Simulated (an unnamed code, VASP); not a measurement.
Cs3Al in VASP and in the unnamed code

POSCAR

```
Cs3Al
1.0
    5.2893095062      0.0000000000      0.0000000000
    0.0000000000      5.2893095062      0.0000000000
    0.0000000000      0.0000000000      5.2893095062
Cs Al
3 1
Direct
    0.0000000000      0.5000000000      0.5000000000
    0.5000000000      0.0000000000      0.5000000000
    0.5000000000      0.5000000000      0.0000000000
    0.0000000000      0.0000000000      0.0000000000
```

Contents of INCAR.step1:

```
SYSTEM = Cs3Al
ALGO = Normal
EDIFF = 1E-4
ENCUT = 600
GGA = PE
ISMEAR = 0
LASPH = .True.
LCHARG = .False.
LREAL = .False.
LWAVE = .True.
NELM = 80
PREC = Accurate
SIGMA = 0.1
```

File INCAR.step2:

```
SYSTEM = Cs3Al
ALGO = Normal
EDIFF = 1E-6
EDIFFG = -0.04
ENCUT = 600
IBRION = 2
ISIF = 3
ISMEAR = 0
ISTART = 1
LASPH = .True.
LCHARG = .False.
LMIXTAU = .True.
LREAL = .False.
LWAVE = .False.
METAGGA = R2SCAN
NELM = 80
NSW = 90
PREC = Accurate
SIGMA = 0.1
```

The input KPOINTS:

```
k-points
0
Gamma
  4 4 4
  0 0 0
```

Input for the unnamed code:

```yaml
crystal:
  lattice:
    - [5.2893095062, 0.0, 0.0]
    - [0.0, 5.2893095062, 0.0]
    - [0.0, 0.0, 5.2893095062]
  atoms:
    - { symbol: Cs, position: [0.0, 0.5, 0.5] }
    - { symbol: Cs, position: [0.5, 0.0, 0.5] }
    - { symbol: Cs, position: [0.5, 0.5, 0.0] }
    - { symbol: Al, position: [0.0, 0.0, 0.0] }
basis:
  ecutwfc: 500
kpoints:
  mp_grid: { grid: [4, 4, 4] }
hamiltonian:
  xc: r2scan
scf:
  occupations: { method: gaussian, width: 0.1 }
  lower_state_search: "off"
output:
  forces: true
  stress: true
  eigenvalues: true
relax:
  adjacent_minimum: "off"
  f_tol: 0.04
  max_steps: 70
  cell: { stress_tol: 0.4 }
```

Alike in both runs: task relaxation of cell and atoms; functional r2SCAN; k mesh 4 × 4 × 4; occupations gaussian, width 0.1 eV; no spin polarisation.

|  | VASP | unnamed code |
| --- | --- | --- |
| version | VASP 6.6.1 | unnamed code |
| potentials or method | VASP PAW PBE potentials, release 64 (Cs_sv, Al), cutoff 600 eV | scalar-relativistic, plane waves, PAW |
| valence electrons in the cell | 30 | 30 |

VASP gave:

| Property | Result |
| --- | --- |
| gap on the k mesh at the Fermi level, each at its own relaxed structure (eV) | none |
| relaxed volume (Å³/atom) | 62.96 |
| relaxed length of the cell vector where the two differ most in proportion (Å) | 6.315 |

Question: Which values does the unnamed code return?

Answer: gap on the k mesh at the Fermi level, each at its own relaxed structure (eV): none; relaxed volume (Å³/atom): 60.51; relaxed length of the cell vector where the two differ most in proportion (Å): 6.232.

VASP's potentials were made for PBE, not for r2SCAN. A gap of «none» marks a metal or a gap that the smearing closes.

Spin-orbit coupling is off throughout. Noted on VASP's run: the volume moved by over 15 %.

Cost of the runs:

|  | VASP | unnamed code |
| --- | --- | --- |
| wall time | not given | 23 s |
| run on | 1 core | 1 thread |
| processor | Intel Xeon Platinum 8259CL (Skylake/Cascade Lake) | Intel Xeon 6975P-C (Granite Rapids) |
| launch command | `mpirun -np 1 vasp_std > vasp.out` | `dft run input.yaml --threads 1 --pin off --max-ram 2560MiB --backend cpu --events-out ev --progress --plain --runs-dir out` |

Each time is that of a single run on a shared host, so it is rough. The unnamed code's time covers its whole relaxation, of 6 steps. The unnamed code was a development build.
